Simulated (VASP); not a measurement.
# GaP (Imm2) in VASP: single point with PBEsol

Aim: the single point of GaP with PBEsol.

Everything below comes from runs of VASP 6.6.1. Logs are shortened: lines on timing, memory, paths and dates and some standing lists are left out, and cuts for length are marked.

## (1) The cell of the first run

It takes space group Imm2 (No. 44, orthorhombic). Conventional cell: a = 3.807 Å, b = 3.847 Å, c = 5.462 Å, α = 90.00°, β = 90.00°, γ = 90.00°. Ga (site symmetry mm2) has 4 P at 2.35 Å within 3.1 Å. Within 3.1 Å of P (site symmetry mm2) lie 4 Ga at 2.35 Å.

## (2) Single point, PBEsol

Input file INCAR:

```
SYSTEM = GaP
PREC     = Accurate       ! precision mode
ENCUT    = 500            ! plane-wave cutoff, eV
EDIFF    = 1E-6           ! SCF threshold, eV
ISMEAR   = 0              ! smearing method
SIGMA    = 0.01           ! smearing width, eV
LREAL    = .FALSE.        ! projectors in reciprocal space
LASPH    = .TRUE.         ! aspherical terms in the spheres
NELM     = 120            ! most SCF steps
ALGO     = Normal         ! electronic algorithm
ISIF     = 2              ! what is computed and relaxed
LWAVE    = .FALSE.        ! write WAVECAR
LCHARG   = .FALSE.        ! write CHGCAR
GGA      = PS             ! functional
NBANDS   = 16             ! bands
GGA_COMPAT= .FALSE.
```

Input file KPOINTS:

```
Automatic mesh
0
G
  8 8 8
  0 0 0
```

Input file POSCAR:

```
GaP
1.0
   -0.0138904131      2.7061331859      2.7312279073
    2.7061331859     -0.0138904131      2.7312279073
    2.6922427728      2.6922427728      0.0000000000
Ga P
1 1
Direct
   -0.0007490342     -0.0007490342      0.0007490342
    0.2507490342      0.2507490342      0.2492509658
```

Potentials or basis: VASP PAW PBE potentials, release 64 (Ga_d, P).

Run with:

```bash
cat potpaw_PBE.64/Ga_d/POTCAR potpaw_PBE.64/P/POTCAR > POTCAR
mpirun -np 1 vasp_std > vasp.out
```

OUTCAR:

```text
SYSTEM = GaP
   PREC = Accurate
   ENCUT = 500
   EDIFF = 1E-6
   ISMEAR = 0
   LREAL = .FALSE.
   LASPH = .TRUE.
   NELM = 120
   ISIF = 2
   GGA = PS

 ion  position               nearest neighbor table
   1  0.999  0.999  0.001-   2 2.35   2 2.35   2 2.35   2 2.35
   2  0.251  0.251  0.249-   1 2.35   1 2.35   1 2.35   1 2.35

  LATTYP: Found a body centered orthorhombic cell.
 ALAT       =     3.8074062425
 B/A-ratio  =     1.0103188414
 C/A-ratio  =     1.4346921412

  Lattice vectors:

 A1 = (   0.0138904131,  -2.7061331859,  -2.7312279073)
 A2 = (  -0.0138904131,   2.7061331859,  -2.7312279073)
 A3 = (   2.7061331859,  -0.0138904131,   2.7312279073)

Analysis of symmetry for initial positions (statically):
=====================================================================
 Subroutine PRICEL returns:
 Original cell was already a primitive cell.

 Routine SETGRP: Setting up the symmetry group for a
 body centered orthorhombic supercell.

 Subroutine GETGRP returns: Found  4 space group operations
 (whereof  4 operations were pure point group operations)
 out of a pool of  8 trial point group operations.

The static configuration has the point symmetry C_2v.

Analysis of symmetry for dynamics (positions and initial velocities):
=====================================================================
 Subroutine PRICEL returns:
 Original cell was already a primitive cell.

 Routine SETGRP: Setting up the symmetry group for a
 body centered orthorhombic supercell.

 Subroutine GETGRP returns: Found  4 space group operations
 (whereof  4 operations were pure point group operations)
 out of a pool of  8 trial point group operations.

The dynamic configuration has the point symmetry C_2v.

 Subroutine INISYM returns: Found  4 space group operations
 (whereof  4 operations are pure point group operations),
 and found     1 'primitive' translations

----------------------------------------------------------------------------------------

                                     Primitive cell

  volume of cell :      40.0014

  direct lattice vectors                    reciprocal lattice vectors
    -0.013890413  2.706133186  2.731227907    -0.183821935  0.183821935  0.183067842
     2.706133186 -0.013890413  2.731227907     0.183821935 -0.183821935  0.183067842
     2.692242773  2.692242773  0.000000000     0.185718764  0.185718764 -0.183067842

  length of vectors
     3.844860940  3.844860940  3.807406242     0.317954151  0.317954151  0.320151142

  position of ions in fractional coordinates (direct lattice)
     0.999250966  0.999250966  0.000749034
     0.250749034  0.250749034  0.249250966

  ion indices of the primitive-cell ions
   primitive index   ion index
                 1           1
                 2           2

----------------------------------------------------------------------------------------

 KPOINTS: Automatic mesh

Automatic generation of k-mesh.
 Grid dimensions read from file:
 generate k-points for:    8    8    8

 Generating k-lattice:

  Cartesian coordinates                     Fractional coordinates (reciprocal lattice)
    -0.022977742  0.022977742  0.022883480     0.125000000  0.000000000  0.000000000
     0.022977742 -0.022977742  0.022883480     0.000000000  0.125000000  0.000000000
     0.023214845  0.023214845 -0.022883480    -0.000000000 -0.000000000  0.125000000

  Length of vectors
     0.039744269  0.039744269  0.040018893

  Shift w.r.t. Gamma in fractional coordinates (k-lattice)
     0.000000000  0.000000000  0.000000000

 Subroutine IBZKPT returns following result:
 ===========================================

 Found     95 irreducible k-points:

 Following reciprocal coordinates:
            Coordinates               Weight
  0.000000  0.000000  0.000000      1.000000
  0.125000  0.000000  0.000000      4.000000
  0.250000  0.000000  0.000000      4.000000
  0.375000  0.000000  0.000000      4.000000
  0.500000  0.000000  0.000000      2.000000
  0.125000  0.125000  0.000000      2.000000
[... 16 lines left out ...]
  0.125000  0.000000  0.125000      4.000000
  0.250000  0.000000  0.125000      8.000000
 [... further k-points ...]
   k-points           NKPTS =     95   k-points in BZ     NKDIM =     95   number of bands    NBANDS=     16
   number of dos      NEDOS =    301   number of ions     NIONS =      2
   total plane-waves  NPLWV =  21952
   dimension x,y,z NGX =    28 NGY =   28 NGZ =   28
   dimension x,y,z NGXF=    56 NGYF=   56 NGZF=   56
   ions per type =               1   1
   NGX,Y,Z   is equivalent  to a cutoff of  12.11, 12.11, 12.23 a.u.
   NGXF,Y,Z  is equivalent  to a cutoff of  24.21, 24.21, 24.45 a.u.
 SYSTEM =  GaP
   PREC   = accura    normal or accurate (medium, high low for compatibility)
   ISTART =      0    job   : 0-new  1-cont  2-samecut
   ICHARG =      2    charge: 1-file 2-atom 10-const
   ISPIN  =      1    spin polarized calculation?
   LNONCOLLINEAR =      F non collinear calculations
   LSORBIT =      F    spin-orbit coupling
   LASPH  =      T    aspherical Exc in radial PAW
   ENCUT  =  500.0 eV  36.75 Ry    6.06 a.u.   7.01  7.01  6.94*2*pi/ulx,y,z
   NELM   =    120;   NELMIN=  2; NELMDL= -5     # of ELM steps
   EDIFF  = 0.1E-05   stopping-criterion for ELM
   LREAL  =      F    real-space projection
   EDIFFG = 0.1E-04   stopping-criterion for IOM
   NSW    =      0    number of steps for IOM
   IBRION =     -1    ionic relax: 0-MD 1-quasi-New 2-CG
   NFREE  =      0    steps in history (QN), initial steepest desc. (CG)
   ISIF   =      2    stress and relaxation
   ISYM   =      2    0-nonsym 1-usesym 2-fastsym
   POTIM  = 0.5000    time-step for ionic-motion
   TEBEG  =    0.0;   TEEND  =   0.0 temperature during run
   PSTRESS=    0.0 pullay stress
   NELECT =      18.0000    total number of electrons
   NUPDOWN=      -1.0000    fix difference up-down
   EMIN   =  10.00;   EMAX   =-10.00  energy-range for DOS
   EFERMI =   0.00;   METHOD = LEGACY
   ISMEAR =     0;   SIGMA  =   0.01  broadening in eV -4-tet -1-fermi 0-gaus
   EFERMI_NEDOS =   21; number of points for ismear=-14 and -15
   IALGO  =     38    algorithm
   IMIX   =      4    mixing-type and parameters
     AMIX     =   0.40;   BMIX     =  1.00
     AMIX_MAG =   1.60;   BMIX_MAG =  1.00
  volume/ion in A,a.u.               =      20.00       134.97
  Fermi-wavevector in a.u.,A,eV,Ry     =   1.254510  2.370680 21.412779  1.573795
  Thomas-Fermi vector in A             =   2.388311
   LORBIT       =      0    0 simple, 1 ext, 2 COOP (PROOUT), +10 PAW based schemes
   GGA     = PS    functional components
   LHFCALC =     F    Hartree Fock is set to
   AEXX    =    0.0000 exact exchange contribution
   IVDW    =     0    specifies the selected vdW correction
   LEPSILON=     F    determine dielectric tensor
   LRPA    =     F    only Hartree local field effects (RPA)
 non-spin polarized calculation
 Gauss-broadening in eV      SIGMA  =   0.01
  energy-cutoff  :      500.00
  volume of cell :       40.00
 maximum number of plane-waves:      1028
   NGX = 13   NGY = 13   NGZ = 13

 number of electron      18.0000010 magnetization

 Free energy of the ion-electron system (eV)
  ---------------------------------------------------
  ext. energy  EPLUGINS =         0.00000000
  ---------------------------------------------------
  free energy    TOTEN  =        -9.91932393 eV

  energy without entropy =       -9.91932393  energy(sigma->0) =       -9.91932393

 E-fermi :   4.8192     XC(G=0): -10.0755

 val. band max:        4.7523627404   @ k =   0.0000   0.0000   0.0000
 cond. band min:       6.1614255842   @ k =   0.5000   0.0000   0.5000
 fundamental gap:      1.4090628438
 Fermi energy:         4.8192259694

 k-point     1 :       0.0000    0.0000    0.0000
  band No.  band energies     occupation
      1      -9.8730      2.00000
      2      -9.8703      2.00000
      3      -9.8700      2.00000
      4      -9.7673      2.00000
      5      -9.7662      2.00000
      6      -7.9235      2.00000
[... 8 lines left out ...]
     15      14.3928      0.00000
     16      14.5668      0.00000

 k-point     2 :       0.1250    0.0000    0.0000
  band No.  band energies     occupation
      1      -9.8856      2.00000
      2      -9.8670      2.00000
      3      -9.8655      2.00000
      4      -9.7674      2.00000
      5      -9.7662      2.00000
      6      -7.7182      2.00000
[... 8 lines left out ...]
     15      13.9085      0.00000
     16      14.2214      0.00000

 k-point     3 :       0.2500    0.0000    0.0000
  band No.  band energies     occupation
      1      -9.9171      2.00000
      2      -9.8567      2.00000
      3      -9.8552      2.00000
      4      -9.7661      2.00000
      5      -9.7649      2.00000
      6      -7.1363      2.00000
[... 8 lines left out ...]
     15      13.7002      0.00000
     16      14.4629      0.00000

 k-point     4 :       0.3750    0.0000    0.0000
  band No.  band energies     occupation
      1      -9.9452      2.00000
      2      -9.8487      2.00000
      3      -9.8473      2.00000
      4      -9.7624      2.00000
      5      -9.7610      2.00000
      6      -6.3210      2.00000
[... 8 lines left out ...]
     15      14.8035      0.00000
     16      14.8887      0.00000
[... 324 lines left out ...]
 k-point    22 :      -0.0000   -0.0000    0.1250
  band No.  band energies     occupation
      1      -9.8863      2.00000
      2      -9.8670      2.00000
      3      -9.8650      2.00000
      4      -9.7675      2.00000
      5      -9.7661      2.00000
      6      -7.7146      2.00000
[... 8 lines left out ...]
     15      13.8538      0.00000
     16      14.2547      0.00000

 k-point    23 :       0.1250    0.0000    0.1250
  band No.  band energies     occupation
      1      -9.8944      2.00000
      2      -9.8631      2.00000
      3      -9.8608      2.00000
      4      -9.7716      2.00000
      5      -9.7630      2.00000
      6      -7.6463      2.00000
[... 8 lines left out ...]
     15      14.6140      0.00000
     16      14.6964      0.00000

 k-point    24 :       0.2500    0.0000    0.1250
  band No.  band energies     occupation
      1      -9.9192      2.00000
      2      -9.8534      2.00000
      3      -9.8506      2.00000
      4      -9.7749      2.00000
      5      -9.7599      2.00000
      6      -7.1887      2.00000
[... 8 lines left out ...]
     15      14.6792      0.00000
     16      15.7195      0.00000

 [... further k-points ...]

------------------------ aborting loop because EDIFF is reached ----------------------------------------

  FORCE on cell =-STRESS in cart. coord.  units (eV):
  Direction    XX          YY          ZZ          XY          YZ          ZX
  --------------------------------------------------------------------------------------
  -------------------------------------------------------------------------------------
  Total        0.1474288      0.1474288     -0.0302628      0.1739618      0.0000000      0.0000000
  in kB        5.9049756      5.9049756     -1.2121193      6.9677033      0.0000000      0.0000000
  external PRESSURE =       3.5326106 kB  Pullay stress =       0.0000000 kB

 VOLUME and BASIS-vectors are now :
 -----------------------------------------------------------------------------
  energy-cutoff  :      500.00
  volume of cell :       40.00
      direct lattice vectors                 reciprocal lattice vectors
    -0.013890413  2.706133186  2.731227907    -0.183821935  0.183821935  0.183067842
     2.706133186 -0.013890413  2.731227907     0.183821935 -0.183821935  0.183067842
     2.692242773  2.692242773  0.000000000     0.185718764  0.185718764 -0.183067842

 POSITION                                       TOTAL-FORCE (eV/Angst)
 -----------------------------------------------------------------------------------
      2.69224      2.69224      5.45836         0.000000      0.000000      0.002881
      1.34612      1.34612      1.36971        -0.000000     -0.000000     -0.002881
 -----------------------------------------------------------------------------------
    total drift:                                0.000000      0.000000      0.000241

  FREE ENERGIE OF THE ION-ELECTRON SYSTEM (eV)
  ---------------------------------------------------
  free  energy   TOTEN  =        -9.9193239320 eV

  energy  without entropy=       -9.9193239320  energy(sigma->0) =       -9.91932393
```

Run time: 20 s. Hardware: 1 thread of Intel Xeon 6975P-C (Granite Rapids), shared host; peak memory 0.19 GiB.

What came out:

* Free energy: -9.9193 eV
* Pressure: 0.4 GPa
* Band gap on the k mesh: 1.41 eV (least direct gap 1.78 eV)

Forces on the atoms (eV/Å):
```
Ga   0.000  0.000  0.003
P    0.000  0.000 -0.003
```

Caveat: the PAW data sets were made with another functional, which shifts forces and pressure a little. A k mesh can miss the band edges.
